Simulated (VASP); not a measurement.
Write the native input for VASP 6.6.1 that does the following.

```yaml
Task: single point
Functional: PBE
Dispersion: D3(BJ)
Potentials_or_basis: VASP PAW PBE potentials, release 64 (Li_sv, S, Na_pv)
Cutoff: 520 eV
k_mesh: 1 × 1 × 1, shifted
Occupations: fermi-dirac, width 0.062 eV
Spin: no spin polarisation
Dipole_correction: no
Further_INCAR_settings: LREAL = Auto; ALGO = Normal; EDIFF = 1e-07; NBANDS = 74; ISYM = 0
```

The structure of NaLi3S2 lies in POSCAR:

```
NaLi3S2
1.0
    7.4298500000      0.0771240000      0.0832730000
    0.0771240000      7.6507920000      0.0452550000
    0.0832730000      0.0452550000      7.3555290000
Li S Na
12 8 4
Direct
    0.9536452240      0.6831612544      0.3780445484
    0.2080660182      0.8349416317      0.5984611623
    0.3790543335      0.0512031169      0.0116985211
    0.5567745874      0.7152716130      0.3358078111
    1.0173340887      0.2804112707      0.8670383227
    0.3392590208      0.2767487096      0.5676317258
    0.4399470015      0.5975556998      0.6713326683
    0.2954132588      0.5172581800      0.3217943309
    0.5553706913     -0.0183998313      0.3820102267
    0.9547637033      0.3224553690      0.4352413327
    0.6925718290      0.2947890593      0.7020509045
    0.0330441474      1.0503675794      0.2931969855
    0.0366671778      0.5731525927      0.6472391848
    0.2842156510      0.8552044106      0.2200660530
    0.4746303132      0.8723837279      0.7106654578
    0.9903854673      0.0852835489      0.6272636712
    0.0572125271      0.3821306950      0.1677621578
    0.4468823994      0.3506381854      0.8631271294
    0.8074297934      0.8656489656      0.1391139855
    0.5751619162      0.4290446858      0.4104643085
    0.8138392425      0.8177935035      0.7516841983
    0.1327607401      0.6713888178      0.9624298829
    0.5825938433      0.6246526650      0.0337735065
    0.6744783584      0.2601434139      0.1384682697
```

One way to write it, as run:

INCAR

```
SYSTEM = NaLi3S2
ALGO     = Normal         ! electronic algorithm
EDIFF    = 1E-7           ! SCF threshold, eV
ENCUT    = 520            ! plane-wave cutoff, eV
GGA      = PE             ! functional
ISIF     = 2              ! what is computed and relaxed
ISMEAR   = -1             ! smearing method
ISYM     = 0            
IVDW     = 12             ! dispersion correction
LASPH    = .True.         ! aspherical terms in the spheres
LCHARG   = .False.        ! write CHGCAR
LREAL    = Auto         
LWAVE    = .False.        ! write WAVECAR
NBANDS   = 74             ! bands
NELM     = 60             ! most SCF steps
PREC     = Accurate       ! precision mode
SIGMA    = 0.062          ! smearing width, eV
```

KPOINTS

```
Automatic mesh
0
Gamma
  1 1 1
  0.25 0.25 0.25
```

Potentials or basis: VASP PAW PBE potentials, release 64 (Li_sv, S, Na_pv).

Run with:

```console
$ cat potpaw_PBE.64/Li_sv/POTCAR potpaw_PBE.64/S/POTCAR potpaw_PBE.64/Na_pv/POTCAR > POTCAR
$ mpirun -np 1 vasp_std > vasp.out
```

It gave:

The largest force is 1.422 eV/Å. The dispersion energy per atom is -0.254 eV.

Caveat: the k points lie up to 0.85 Å⁻¹ apart, too coarse for converged energies, forces and pressures; the atoms stand as in a frame of molecular dynamics.

Wall time 49 s on 1 thread of Intel(R) Xeon(R) 6975P-C (Granite Rapids), with other jobs on the host, peak memory 0.43 GiB.
